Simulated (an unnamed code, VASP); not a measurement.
## Two plane-wave programs on MgO

INCAR

```
SYSTEM = MgO
PREC = Accurate
ENCUT = 520
EDIFF = 1E-6
ISMEAR = 0
SIGMA = 0.05
LREAL = .False.
LASPH = .True.
NELM = 60
ALGO = Normal
ISIF = 2
LWAVE = .False.
LCHARG = .False.
GGA = PE
NBANDS = 26
```

Contents of KPOINTS:

```
regular mesh
0
Gamma
  8 8 8
  0 0 0
```

Contents of POSCAR:

```
MgO
1.0
    3.5213164963      0.0000000000      0.0000000000
    1.7606582482     -3.0495495405     -4.2393824239
    1.7606582481      3.0495495406     -4.2393824239
Mg O
4 4
Direct
    0.8721390335      0.4611943000      0.7945276330
    0.3778609665      0.9554723666      0.2888057004
    0.1249999999      0.5468805516      0.2031194486
    0.6250000001      0.0364527818      0.7135472180
    0.6250000000      0.7057064313      0.0442935687
    0.1250000000      0.2109602353      0.5390397647
    0.3753096571      0.2913570095      0.9580236763
    0.8746903429      0.7919763239      0.4586429903
```

Input for the unnamed code:

```yaml
crystal:
  lattice:
    - [3.5213164963, 0.0, 0.0]
    - [1.7606582482, -3.0495495405, -4.2393824239]
    - [1.7606582481, 3.0495495406, -4.2393824239]
  atoms:
    - { symbol: Mg, position: [0.8721390335, 0.4611943, 0.794527633] }
    - { symbol: Mg, position: [0.3778609665, 0.9554723666, 0.2888057004] }
    - { symbol: Mg, position: [0.1249999999, 0.5468805516, 0.2031194486] }
    - { symbol: Mg, position: [0.6250000001, 0.0364527818, 0.713547218] }
    - { symbol: O, position: [0.625, 0.7057064313, 0.0442935687] }
    - { symbol: O, position: [0.125, 0.2109602353, 0.5390397647] }
    - { symbol: O, position: [0.3753096571, 0.2913570095, 0.9580236763] }
    - { symbol: O, position: [0.8746903429, 0.7919763239, 0.4586429903] }
basis:
  ecutwfc: 520.0
kpoints:
  mp_grid: { grid: [8, 8, 8] }
hamiltonian:
  xc: pbe
  pseudopotentials: { kind: paw, paw: { folder: soft_1 } }
scf:
  occupations: { method: gaussian, width: 0.05 }
output:
  forces: true
  stress: true
  eigenvalues: true
```

Change from the starting cell: mode 12 frozen in at +0.000 Å and mode 21 at -0.032 Å (largest displacements).

Alike in both runs: task single point; functional PBE; k mesh 8 × 8 × 8; occupations gaussian, width 0.05 eV; no spin polarisation.

|  | VASP | unnamed code |
| --- | --- | --- |
| version | VASP 6.6.1 | unnamed code |
| potentials or method | VASP PAW PBE potentials, release 64 (Mg, O) | scalar-relativistic, plane waves, PAW |
| plane-wave cutoff (eV) | 520 | 520 |
| valence electrons in the cell | 32 | 64 |

VASP gave:

* gap on the k mesh at the Fermi level (eV): 3.20
* least direct gap on the mesh (eV): 3.20
* pressure (GPa): -0.5
* traceless stress, the component that is largest in VASP (GPa): 0.12
* rms of the force components (eV/Å): 0.256

Task: Which values does the unnamed code return?

Result: gap on the k mesh at the Fermi level (eV): 3.22; least direct gap on the mesh (eV): 3.22; pressure (GPa): 0.1; traceless stress, the component that is largest in VASP (GPa): 0.07; rms of the force components (eV/Å): 0.253.

Atom by atom the forces differ by 0.003 eV/Å (rms over components). VASP's potentials hold 32 valence electrons a cell and the unnamed code's 64, so a difference there can come from the potentials and not from the codes.

Run times:

|  | unnamed code | VASP |
| --- | --- | --- |
| wall time | 48 s | not given |
| run on | 2 threads | 1 core |
| processor | Arm Neoverse N1 | AMD EPYC 7R43 (Zen 3) |
| launch command | `dft run input.yaml --threads 2 --pin off --max-ram 4096MiB --backend cpu --events-out ev --progress --plain --runs-dir out` | `mpirun -np 1 vasp_std > vasp.out` |

Each time is that of a single run on a shared host, so it is rough. A run may also have computed things that aren't shown. The unnamed code was a development build. These times show the scale of the cost.
